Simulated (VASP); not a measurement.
Set up this calculation in VASP 6.6.1, as the native input.

- Task: single point
- Functional: PBEsol
- Potentials or basis: VASP PAW PBE potentials, release 64 (Ag)
- Cutoff: 520 eV
- k mesh: 20 × 20 × 20
- Occupations: gaussian, width 0.15 eV
- Spin: no spin polarisation
- Dipole correction: no
- Further INCAR settings: ALGO = Normal; EDIFF = 1e-06; NBANDS = 12

The structure of Ag lies in POSCAR:

```
Ag
1.0
   -1.6142626500      1.6142626500      1.6142626500
    1.6142626500     -1.6142626500      1.6142626500
    1.6142626500      1.6142626500     -1.6142626500
Ag
1
Direct
    0.0000000000      0.0000000000      0.0000000000
```

This isn't the form of Ag at room conditions, which is fcc.

This cell differs from its parent crystal: strain -0.025 along x and y, -0.025 along z.

These files were run (other wordings do the same):

INCAR

```
SYSTEM = Ag
PREC     = Accurate       ! precision mode
ENCUT    = 520            ! plane-wave cutoff, eV
EDIFF    = 1E-6           ! SCF threshold, eV
ISMEAR   = 0              ! smearing method
SIGMA    = 0.15           ! smearing width, eV
LREAL    = .FALSE.        ! projectors in reciprocal space
LASPH    = .TRUE.         ! aspherical terms in the spheres
NELM     = 80             ! most SCF steps
ALGO     = Normal         ! electronic algorithm
ISIF     = 2              ! what is computed and relaxed
LWAVE    = .FALSE.        ! write WAVECAR
LCHARG   = .FALSE.        ! write CHGCAR
GGA      = PS             ! functional
NBANDS   = 12             ! bands
```

KPOINTS

```
regular mesh
0
G
  20 20 20
  0 0 0
```

Potentials or basis: VASP PAW PBE potentials, release 64 (Ag).

The run is started by

```sh
$ cat potpaw_PBE.64/Ag/POTCAR > POTCAR
$ mpirun -np 1 vasp_std > vasp.out
```

It gave:

The pressure is -0.6 GPa and the band gap on the k mesh is zero (an odd number of electrons rules out a gap without spin polarisation).

Caveat: the cell differs from its parent crystal (strain -0.025 along x and y, -0.025 along z); the PAW data sets were made with another functional, which shifts forces and pressure a little.

Wall time 19 s on 1 thread of Intel(R) Xeon(R) 6975P-C (Granite Rapids), with other jobs on the host, peak memory 0.17 GiB.
